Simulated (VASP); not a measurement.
Here is a VASP 6.6.1 calculation.

File INCAR:

```
  PREC = Accurate
  ENCUT = 600
  EDIFF = 1E-7
  ISMEAR = -1
  SIGMA = 0.05
  LREAL = False
  LASPH = True
  NELM = 100
  ALGO = Normal
  ISIF = 4
  LWAVE = False
  LCHARG = False
  GGA = PE
  IBRION = 2
  NSW = 50
  EDIFFG = -0.005
```

KPOINTS

```
Automatic mesh
0
Gamma
  17 17 10
```

POSCAR

```
Co
1.0
    2.1586261232      0.0000000000      0.0000000000
   -1.0793130616      1.8694250600      0.0000000000
    0.0000000000      0.0000000000      3.4822699679
Co
2
Direct
    0.3333333333      0.6666666667      0.2500000000
    0.6666666667      0.3333333333      0.7500000000
```

Potentials or basis: VASP PAW PBE potentials, release 64 (Co).

Run with:

```sh
$ cat potpaw_PBE.64/Co/POTCAR > POTCAR
$ mpirun -np 1 vasp_std > vasp.out
```

(1) Estimate the band gap on the k mesh.

Results:

(1) zero (band 9 reaches 19.08 eV, above the bottom of band 10 at 16.42 eV).

Caveat: the run has no spin polarisation.

Run time: the PBE cell relaxation behind this (2 atoms in its input) took 42 s of wall time on one MPI rank of Intel Xeon 6975P-C (Granite Rapids). The host was shared with other jobs, which can slow a run.
